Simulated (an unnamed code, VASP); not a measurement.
Ti6H in VASP and in the unnamed code

```
Ti H
1.0
     2.83217    0.00000    0.00000
     0.00000    4.57954    0.00000
     0.00000    0.00000   23.55109
Ti H
6 1
Direct
  0.50000 0.00000 0.16984
  0.00000 0.50000 0.22598
  0.50000 0.00000 0.28211
  0.50000 0.50000 0.33949
  0.00000 0.00000 0.39402
  0.50000 0.50000 0.44801
  0.87500 0.87500 0.57412
```

Alike in both runs: task single point; functional PBE; k mesh 9 × 6 × 1; occupations gaussian, width 0.1 eV; no spin polarisation.

|  | VASP | unnamed code |
| --- | --- | --- |
| version | VASP 6.6.1 | unnamed code |
| potentials or method | VASP PAW PBE potentials, release 64 (Ti_sv, H) | scalar-relativistic, plane waves, PAW |
| plane-wave cutoff (eV) | 520 | 420 |
| valence electrons in the cell | 73 | 73 |

|  | VASP | unnamed code | unnamed code less VASP |
| --- | --- | --- | --- |
| gap on the k mesh at the Fermi level (eV) | none | none | - |
| rms of the force components (eV/Å) | 0.248 | 0.248 | +0.0003 |
| work function, face that differs most (eV) | 3.39 | 3.38 | -0.002 |

Atom by atom the forces differ by 0.004 eV/Å (rms over components). A gap of «none» marks a metal or a gap that the smearing closes. The unnamed code's warnings: xc potential rough in thin density.

How long it took:

- unnamed code: 42 s of wall time on 1 thread of an Arm Neoverse V2, started by `dft run input.yaml --threads 1 --pin off --max-ram 3072MiB --backend cpu --events-out ev --progress --plain --runs-dir out`.

Each time is that of a single run on a host shared with other jobs, which can slow it. A run may also have computed things that aren't shown. The unnamed code was a development build. These times show the scale of the cost.
